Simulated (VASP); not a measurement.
## Hf2Mg: single point with PBE

Hf2Mg:

```
CELL_PARAMETERS angstrom
3.86956 0.00000 0.00000
-1.93478 3.35114 0.00000
0.00000 0.00000 4.17810
ATOMIC_POSITIONS crystal
Mg 0.00000 0.00000 0.00000
Hf 0.33333 0.66667 0.50000
Hf 0.66667 0.33333 0.50000
```

* Program: VASP 6.6.1
* Task: single point
* Functional: PBE
* Potentials or basis: VASP PAW PBE potentials, release 64 (Mg, Hf_pv)
* Cutoff: 600 eV
* k mesh: 6 × 6 × 4
* Occupations: gaussian, width 0.1 eV
* Spin: no spin polarisation
* Dipole correction: no
* Further INCAR settings: ALGO = Normal; EDIFF = 1e-06; NBANDS = 18

```json
{
  "Pressure": "44.5 GPa",
  "Band gap on the k mesh": "zero (bands 11 and 12 overlap by 2.13 eV)"
}
```

Stress tensor (GPa, compression positive):
```
68.67  0.00  0.00
 0.00 68.67  0.00
 0.00  0.00 -3.87
```

Levels at points of the mesh, in eV from the Fermi level:
| k point | band 8 | band 9 | band 10 | band 11 | band 12 | band 13 | band 14 | band 15 |
| --- | --- | --- | --- | --- | --- | --- | --- | --- |
| (0.00, 0.00, 0.00) | -2.52 | -0.03 | -0.03 | 1.00 | 1.00 | 2.77 | 4.34 | 4.34 |
| (0.50, 0.00, 0.00) | -3.19 | -1.31 | -1.28 | -1.27 | -1.01 | 1.29 | 2.71 | 3.16 |
| (0.00, 0.00, 0.50) | -3.53 | -0.76 | -0.76 | 0.60 | 1.29 | 1.29 | 3.46 | 3.46 |
| (0.50, 0.00, 0.50) | -3.41 | -2.14 | -0.99 | -0.94 | 0.22 | 1.77 | 2.28 | 4.40 |

Wall time 23 s on 1 thread of Intel(R) Xeon(R) Processor (Emerald Rapids) (shared host), peak memory 0.19 GiB.

Caveat: the k points lie up to 0.38 Å⁻¹ apart, too coarse for converged energies and pressures of a metal; spin-orbit coupling is left out, which moves the levels of the heavy elements.
